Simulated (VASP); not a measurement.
SnO:

```
CELL_PARAMETERS angstrom
3.83536 0.00000 0.00000
0.00000 3.83536 0.00000
0.00000 0.00000 4.76303
ATOMIC_POSITIONS crystal
Sn 0.00000 0.50000 0.24346
Sn 0.50000 0.00000 0.75654
O 0.50000 0.50000 0.00000
O 0.00000 0.00000 0.00000
```

```yaml
Program: VASP 6.6.1
Task: relaxation of cell and atoms
Functional: r2SCAN
Dispersion: rVV10
Potentials_or_basis: VASP PAW PBE potentials, release 64 (Sn_d, O)
Cutoff: 600 eV
k_mesh: 6 × 6 × 6
Occupations: fermi-dirac, width 0.02 eV
Spin: no spin polarisation
```

At the start: pressure -2.6 GPa; volume 17.52 Å³/atom.

**Question.** Where does the relaxation end?

**Answer.** Over 9 steps the energy falls by 3.9 meV/atom and the volume is 17.12 Å³/atom (-2.3 %); space group P4/nmm (No. 129, to 0.1 Å) before and after.

The path:
```csv
step,energy change (eV),largest force (eV/Å),pressure (GPa),volume (Å³)
1,0.0000,0.3738,-2.58,70.06
2,0.0036,0.5744,2.95,67.24
3,-0.0148,0.0597,-0.09,68.70
4,-0.0148,0.0708,-0.01,68.67
5,-0.0154,0.0393,0.01,68.56
6,-0.0156,0.0136,0.05,68.46
7,-0.0156,0.0099,0.07,68.45
8,-0.0156,0.0141,-0.08,68.53
9,-0.0156,0.0047,0.00,68.48
```

Final structure:
```
Sn O
1.0
     3.79667    0.00000    0.00000
     0.00000    3.79667    0.00000
     0.00000    0.00000    4.75048
Sn O
2 2
Direct
  0.00000 0.50000 0.24260
  0.50000 0.00000 0.75740
  0.50000 0.50000 0.00000
  0.00000 0.00000 0.00000
```

Caveat: the PAW data sets were made with another functional, which shifts forces and pressure a little.

Run time: the VASP run behind this (4 atoms in its input) took 57 min on one MPI rank of AMD EPYC 9755. Launch command: `mpirun -np 1 vasp_std > vasp.out`. The host was shared, so the time is rough.
